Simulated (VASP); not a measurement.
# Ge (P6_3/mmc) in VASP: notebook

Ge is run at these levels: PBEsol, PBE; tasks: relaxation of cell and atoms, single point.

All numbers are computed with VASP 6.6.1; they aren't measurements. Logs are shortened: lines on timing, memory, paths and dates and some standing lists are left out, and cuts for length are marked.

### 1 The cell of the first run

It takes space group P6_3/mmc (No. 194, hexagonal). Conventional cell: a = 3.998 Å, b = 3.998 Å, c = 6.599 Å, α = 90.00°, β = 90.00°, γ = 120.00°. Ge (site symmetry 3m) has 4 Ge at 2.45 to 2.47 Å within 3.2 Å.

This isn't the form of Ge at room conditions, which is diamond.

### 2 Relaxation of cell and atoms, PBEsol, target pressure 10 GPa, at which the enthalpy is minimised

Input file INCAR:

```
SYSTEM = Ge
PREC     = Accurate       ! precision mode
ENCUT    = 600            ! plane-wave cutoff, eV
EDIFF    = 1E-6           ! SCF threshold, eV
ISMEAR   = -1             ! smearing method
SIGMA    = 0.05           ! smearing width, eV
LREAL    = .FALSE.        ! projectors in reciprocal space
LASPH    = .TRUE.         ! aspherical terms in the spheres
NELM     = 100            ! most SCF steps
ALGO     = Normal         ! electronic algorithm
ISIF     = 3              ! what is computed and relaxed
LWAVE    = .FALSE.        ! write WAVECAR
LCHARG   = .FALSE.        ! write CHGCAR
GGA      = PS             ! functional
IBRION   = 2              ! ionic algorithm
NSW      = 60             ! ionic steps
EDIFFG   = -0.01          ! ionic threshold
PSTRESS  = 100.0
```

Input file KPOINTS:

```
regular mesh
0
G
  8 8 4
  0 0 0
```

Input file POSCAR:

```
Ge
1.0
    3.9975858431      0.0000000000      0.0000000000
   -1.9987929216      3.4620108940      0.0000000000
    0.0000000000      0.0000000000      6.5993779500
Ge
4
Direct
    0.3333333333      0.6666666667      0.9370987500
    0.6666666667      0.3333333333      0.4370987500
    0.3333333333      0.6666666667      0.5629012500
    0.6666666667      0.3333333333      0.0629012500
```

Potentials or basis: VASP PAW PBE potentials, release 64 (Ge_d).

Run with:

```sh
$ cat potpaw_PBE.64/Ge_d/POTCAR > POTCAR
$ mpirun -np 1 vasp_std > vasp.out
```

OUTCAR:

```text
SYSTEM = Ge
   PREC = Accurate
   ENCUT = 600
   EDIFF = 1E-6
   ISMEAR = -1
   LREAL = .FALSE.
   LASPH = .TRUE.
   NELM = 100
   ISIF = 3
   GGA = PS
   IBRION = 2
   NSW = 60
   EDIFFG = -0.01
   PSTRESS = 100.0

 ion  position               nearest neighbor table
   1  0.333  0.667  0.937-   4 2.45   4 2.45   4 2.45   3 2.47
   2  0.667  0.333  0.437-   3 2.45   3 2.45   3 2.45   4 2.47
   3  0.333  0.667  0.563-   2 2.45   2 2.45   2 2.45   1 2.47
   4  0.667  0.333  0.063-   1 2.45   1 2.45   1 2.45   2 2.47

  LATTYP: Found a hexagonal cell.
 ALAT       =     3.9975858431
 C/A-ratio  =     1.6508408347

  Lattice vectors:

 A1 = (   3.9975858431,   0.0000000000,   0.0000000000)
 A2 = (  -1.9987929216,   3.4620108940,   0.0000000000)
 A3 = (   0.0000000000,   0.0000000000,   6.5993779500)

Analysis of symmetry for initial positions (statically):
=====================================================================
 Subroutine PRICEL returns:
 Original cell was already a primitive cell.

 Routine SETGRP: Setting up the symmetry group for a
 hexagonal supercell.

 Subroutine GETGRP returns: Found 24 space group operations
 (whereof 12 operations were pure point group operations)
 out of a pool of 24 trial point group operations.

The static configuration has the point symmetry D_3d.
 The point group associated with its full space group is D_6h.

Analysis of symmetry for dynamics (positions and initial velocities):
=====================================================================
 Subroutine PRICEL returns:
 Original cell was already a primitive cell.

 Routine SETGRP: Setting up the symmetry group for a
 hexagonal supercell.

 Subroutine GETGRP returns: Found 24 space group operations
 (whereof 12 operations were pure point group operations)
 out of a pool of 24 trial point group operations.

The dynamic configuration has the point symmetry D_3d.
 The point group associated with its full space group is D_6h.

 Subroutine INISYM returns: Found 24 space group operations
 (whereof 12 operations are pure point group operations),
 and found     1 'primitive' translations

----------------------------------------------------------------------------------------

                                     Primitive cell

  volume of cell :      91.3333

  direct lattice vectors                    reciprocal lattice vectors
     3.997585843  0.000000000  0.000000000     0.250150976  0.144424733  0.000000000
    -1.998792922  3.462010894  0.000000000     0.000000000  0.288849467  0.000000000
     0.000000000  0.000000000  6.599377950     0.000000000  0.000000000  0.151529433

  length of vectors
     3.997585843  3.997585843  6.599377950     0.288849467  0.288849467  0.151529433

  position of ions in fractional coordinates (direct lattice)
     0.333333333  0.666666667  0.937098750
     0.666666667  0.333333333  0.437098750
     0.333333333  0.666666667  0.562901250
     0.666666667  0.333333333  0.062901250

  ion indices of the primitive-cell ions
   primitive index   ion index
                 1           1
                 2           2
                 3           3
                 4           4

----------------------------------------------------------------------------------------

 KPOINTS: regular mesh

Automatic generation of k-mesh.
 Grid dimensions read from file:
 generate k-points for:    8    8    4

 Generating k-lattice:

  Cartesian coordinates                     Fractional coordinates (reciprocal lattice)
     0.031268872  0.018053092  0.000000000     0.125000000 -0.000000000  0.000000000
     0.000000000  0.036106183  0.000000000     0.000000000  0.125000000  0.000000000
     0.000000000  0.000000000  0.037882358     0.000000000  0.000000000  0.250000000

  Length of vectors
     0.036106183  0.036106183  0.037882358

  Shift w.r.t. Gamma in fractional coordinates (k-lattice)
     0.000000000  0.000000000  0.000000000

 Subroutine IBZKPT returns following result:
 ===========================================

 Found     30 irreducible k-points:

 Following reciprocal coordinates:
            Coordinates               Weight
  0.000000  0.000000  0.000000      1.000000
  0.125000  0.000000  0.000000      6.000000
  0.250000  0.000000  0.000000      6.000000
  0.375000  0.000000  0.000000      6.000000
  0.500000  0.000000  0.000000      3.000000
  0.125000  0.125000  0.000000      6.000000
[... 16 lines left out ...]
  0.250000  0.000000  0.500000      6.000000
  0.375000  0.000000  0.500000      6.000000
 [... further k-points ...]
   k-points           NKPTS =     30   k-points in BZ     NKDIM =     30   number of bands    NBANDS=     33
   number of dos      NEDOS =    301   number of ions     NIONS =      4
   total plane-waves  NPLWV =  55296
   dimension x,y,z NGX =    32 NGY =   32 NGZ =   54
   dimension x,y,z NGXF=    64 NGYF=   64 NGZF=  108
   ions per type =               4
   NGX,Y,Z   is equivalent  to a cutoff of  13.31, 13.31, 13.60 a.u.
   NGXF,Y,Z  is equivalent  to a cutoff of  26.62, 26.62, 27.21 a.u.
 SYSTEM =  Ge
   PREC   = accura    normal or accurate (medium, high low for compatibility)
   ISTART =      0    job   : 0-new  1-cont  2-samecut
   ICHARG =      2    charge: 1-file 2-atom 10-const
   ISPIN  =      1    spin polarized calculation?
   LNONCOLLINEAR =      F non collinear calculations
   LSORBIT =      F    spin-orbit coupling
   LASPH  =      T    aspherical Exc in radial PAW
   ENCUT  =  600.0 eV  44.10 Ry    6.64 a.u.   7.98  7.98 13.18*2*pi/ulx,y,z
   NELM   =    100;   NELMIN=  2; NELMDL= -5     # of ELM steps
   EDIFF  = 0.1E-05   stopping-criterion for ELM
   LREAL  =      F    real-space projection
   EDIFFG = -.1E-01   stopping-criterion for IOM
   NSW    =     60    number of steps for IOM
   IBRION =      2    ionic relax: 0-MD 1-quasi-New 2-CG
   NFREE  =      1    steps in history (QN), initial steepest desc. (CG)
   ISIF   =      3    stress and relaxation
   ISYM   =      2    0-nonsym 1-usesym 2-fastsym
   POTIM  = 0.5000    time-step for ionic-motion
   TEBEG  =    0.0;   TEEND  =   0.0 temperature during run
   PSTRESS=  100.0 pullay stress
   NELECT =      56.0000    total number of electrons
   NUPDOWN=      -1.0000    fix difference up-down
   EMIN   =  10.00;   EMAX   =-10.00  energy-range for DOS
   EFERMI =   0.00;   METHOD = LEGACY
   ISMEAR =    -1;   SIGMA  =   0.05  broadening in eV -4-tet -1-fermi 0-gaus
   EFERMI_NEDOS =   21; number of points for ismear=-14 and -15
   IALGO  =     38    algorithm
   IMIX   =      4    mixing-type and parameters
     AMIX     =   0.40;   BMIX     =  1.00
     AMIX_MAG =   1.60;   BMIX_MAG =  1.00
  volume/ion in A,a.u.               =      22.83       154.09
  Fermi-wavevector in a.u.,A,eV,Ry     =   1.390789  2.628209 26.317650  1.934293
  Thomas-Fermi vector in A             =   2.514690
   LORBIT       =      0    0 simple, 1 ext, 2 COOP (PROOUT), +10 PAW based schemes
   GGA     = PS    functional components
   LHFCALC =     F    Hartree Fock is set to
   AEXX    =    0.0000 exact exchange contribution
   IVDW    =     0    specifies the selected vdW correction
   LEPSILON=     F    determine dielectric tensor
   LRPA    =     F    only Hartree local field effects (RPA)
 conjugate gradient relaxation of ions
 non-spin polarized calculation
  energy-cutoff  :      600.00
  volume of cell :       91.33
 maximum number of plane-waves:      3070
 NGX is ok and might be reduce to    32

--------------------------------------- Ionic step        1  -------------------------------------------

 number of electron      55.9999987 magnetization

 Free energy of the ion-electron system (eV)
  ---------------------------------------------------
  ext. energy  EPLUGINS =         0.00000000
  ---------------------------------------------------
  free energy    TOTEN  =       -19.67775376 eV

  energy without entropy =      -19.67644781  energy(sigma->0) =      -19.67710078

------------------------ aborting loop because EDIFF is reached ----------------------------------------

  FORCE on cell =-STRESS in cart. coord.  units (eV):
  Direction    XX          YY          ZZ          XY          YZ          ZX
  --------------------------------------------------------------------------------------
  -------------------------------------------------------------------------------------
  Total       -0.0038699     -0.0038699     -0.1844950      0.0000000     -0.0000000      0.0000000
  in kB       -0.0678855     -0.0678855     -3.2364280      0.0000000     -0.0000000      0.0000000
  external PRESSURE =    -101.1240663 kB  Pullay stress =     100.0000000 kB
[... 99 lines left out ...]
  FREE ENERGIE OF THE ION-ELECTRON SYSTEM (eV)
  ---------------------------------------------------
  free  energy   TOTEN  =       -19.4130424253 eV

  energy  without entropy=      -19.4114904675  energy(sigma->0) =      -19.41226645

  enthalpy is  TOTEN    =       -14.3233063980 eV   P V=        5.0897360274

[... ionic steps 4 to 8 ...]

--------------------------------------- Ionic step        9  -------------------------------------------

 number of electron      55.9999992 magnetization

------------------------ aborting loop because EDIFF is reached ----------------------------------------

  FORCE on cell =-STRESS in cart. coord.  units (eV):
  Direction    XX          YY          ZZ          XY          YZ          ZX
  --------------------------------------------------------------------------------------
  -------------------------------------------------------------------------------------
  Total        5.0793447      5.0793447      5.1454485     -0.0000000     -0.0000000     -0.0000000
  in kB       99.8749690     99.8749690    101.1747658     -0.0000000     -0.0000000     -0.0000000
  external PRESSURE =       0.3082346 kB  Pullay stress =     100.0000000 kB
[... 65 lines left out ...]
  enthalpy is  TOTEN    =       -14.3234163562 eV   P V=        5.0858999130

--------------------------------------- Ionic step       11  -------------------------------------------

 number of electron      55.9999990 magnetization

 Free energy of the ion-electron system (eV)
  ---------------------------------------------------
  ext. energy  EPLUGINS =         0.00000000
  ---------------------------------------------------
  free energy    TOTEN  =       -19.40821478 eV

  energy without entropy =      -19.40660310  energy(sigma->0) =      -19.40740894

 E-fermi :   6.1830     XC(G=0): -10.6364

 val. band max:        6.1702031306   @ k =   0.0000   0.0000   0.0000
 cond. band min:       6.1925630096   @ k =   0.0000   0.0000   0.0000
 fundamental gap:      0.0223598790
 Fermi energy:         6.1830375017

 k-point     1 :       0.0000    0.0000    0.0000
  band No.  band energies     occupation
      1     -19.0477      2.00000
      2     -19.0477      2.00000
      3     -18.9981      2.00000
      4     -18.9946      2.00000
      5     -18.9946      2.00000
      6     -18.9833      2.00000
[... 853 lines left out ...]
     32       8.5215      0.00000
     33      12.3128      0.00000

 [... further k-points ...]

------------------------ aborting loop because EDIFF is reached ----------------------------------------

  FORCE on cell =-STRESS in cart. coord.  units (eV):
  Direction    XX          YY          ZZ          XY          YZ          ZX
  --------------------------------------------------------------------------------------
  -------------------------------------------------------------------------------------
  Total        5.0567399      5.0567399      5.0875488     -0.0000000      0.0000000      0.0000000
  in kB       99.4507423     99.4507423    100.0566610     -0.0000000      0.0000000      0.0000000
  external PRESSURE =      -0.3472848 kB  Pullay stress =     100.0000000 kB
[... 19 lines left out ...]
  FREE ENERGIE OF THE ION-ELECTRON SYSTEM (eV)
  ---------------------------------------------------
  free  energy   TOTEN  =       -19.4082147791 eV

  energy  without entropy=      -19.4066030952  energy(sigma->0) =      -19.40740894

  enthalpy is  TOTEN    =       -14.3235469895 eV   P V=        5.0846677896

 reached required accuracy - stopping structural energy minimisation
```

Wall time 7 min (1 thread of Intel Xeon Platinum 8259CL at 2.50GHz (Skylake/Cascade Lake), shared host); peak memory 0.27 GiB.

Results:

* Free energy: -19.4082 eV
* Relaxed volume: 20.37 Å³/atom
* Relaxed cell: a = 3.848 Å, b = 3.848 Å, c = 6.352 Å, α = 90.00°, β = 90.00°, γ = 120.00°
* Space group after relaxing (to 0.1 Å): P6_3/mmc (No. 194)
* Energy change on relaxing (the run minimises the enthalpy): +67.4 meV/atom
* Ionic steps: 11
* Pressure after relaxing: 10.0 GPa
* Largest force after relaxing: 0.008 eV/Å
* Band gap on the k mesh: 0.02 eV

Forces on the atoms (eV/Å):
```
Ge   0.000  0.000 -0.008
Ge   0.000  0.000 -0.008
Ge   0.000  0.000  0.008
Ge   0.000  0.000  0.008
```

Step by step:
| step | energy change (eV) | largest force (eV/Å) | pressure (GPa) | volume (Å³) |
| --- | --- | --- | --- | --- |
| 1 | 0.0000 | 0.0046 | -0.11 | 91.33 |
| 2 | 1.0758 | 0.0605 | 24.10 | 73.58 |
| 3 | 0.2647 | 0.0280 | 9.74 | 81.55 |
| 4 | 0.2764 | 0.0289 | 10.23 | 81.36 |
| 5 | 0.2567 | 0.0004 | 9.54 | 81.68 |
| 6 | 0.2690 | 0.0194 | 9.99 | 81.48 |
| 7 | 0.2676 | 0.0161 | 9.89 | 81.50 |
| 8 | 0.2683 | 0.0183 | 9.91 | 81.49 |
| 9 | 0.2686 | 0.0196 | 10.03 | 81.48 |
| 10 | 0.2684 | 0.0160 | 9.96 | 81.49 |
| 11 | 0.2695 | 0.0084 | 9.97 | 81.47 |

Final structure:
```
Ge
1.0
     3.84834    0.00000    0.00000
    -1.92417    3.33276    0.00000
     0.00000    0.00000    6.35180
Ge
4
Direct
  0.33333 0.66667 0.93688
  0.66667 0.33333 0.43688
  0.33333 0.66667 0.56312
  0.66667 0.33333 0.06312
```

Levels at points of the mesh, in eV from the valence-band top:
```csv
k point,band 26,band 27,band 28,band 29,band 30,band 31
"(0.00, 0.00, 0.00)",-0.36,0.00,0.00,0.02,0.89,2.06
"(0.50, 0.00, 0.00)",-3.66,-3.46,-1.79,0.16,1.80,3.30
"(0.00, 0.00, 0.50)",-1.14,-1.14,-1.14,0.87,0.87,3.27
"(0.50, 0.00, 0.50)",-3.03,-2.91,-2.91,0.37,0.37,1.79
```

Caveat: the cell is relaxed towards a set pressure, so the run minimises the enthalpy, not the energy; the PAW data sets were made with another functional, which shifts forces and pressure a little. A k mesh can miss the band edges.

(Part 1 of 2 ends here.)
